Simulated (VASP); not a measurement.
A run of VASP 6.6.1:

File INCAR:

```
SYSTEM = H2WO4
PREC     = Accurate       ! precision mode
ENCUT    = 520            ! plane-wave cutoff, eV
EDIFF    = 1E-6           ! SCF threshold, eV
ISMEAR   = 0              ! smearing method
SIGMA    = 0.01           ! smearing width, eV
LREAL    = .FALSE.        ! projectors in reciprocal space
LASPH    = .TRUE.         ! aspherical terms in the spheres
NELM     = 60             ! most SCF steps
ALGO     = Normal         ! electronic algorithm
ISIF     = 2              ! what is computed and relaxed
LWAVE    = .FALSE.        ! write WAVECAR
LCHARG   = .FALSE.        ! write CHGCAR
GGA      = PE             ! functional
NBANDS   = 29             ! bands
```

The input KPOINTS:

```
regular mesh
0
G
  1 1 1
  0 0 0
```

The input POSCAR:

```
H2WO4
1.0
   11.6900000000      0.0000000000      0.0000000000
    0.0000000000     12.1300000000      0.0000000000
    0.0000000000      0.0000000000     12.1300000000
W O H
1 4 2
Direct
    0.5292053000      0.4584435300      0.5415210200
    0.6148015400      0.5377411400      0.6289835100
    0.4360881100      0.3788392400      0.6211253100
    0.6148015400      0.3709810400      0.4622225900
    0.4277185600      0.5661310800      0.4338334700
    0.3849444000      0.6289835100      0.4631401500
    0.3849444000      0.5368235800      0.3709810400
```

Potentials or basis: VASP PAW PBE potentials, release 64 (W_sv, O, H).

Run with:

```sh
$ cat potpaw_PBE.64/W_sv/POTCAR potpaw_PBE.64/O/POTCAR potpaw_PBE.64/H/POTCAR > POTCAR
$ mpirun -np 1 vasp_gam > vasp.out
```

Hardware: 1 thread of Intel Xeon 8259CL, with other jobs on the host.

**Question.** How long does it take, and how much memory?

**Answer.** Run time: 5.6 min on 1 thread of Intel Xeon 8259CL, on a shared host, peak memory 1.2 GiB. Counts: scf iterations 26, k points 1.
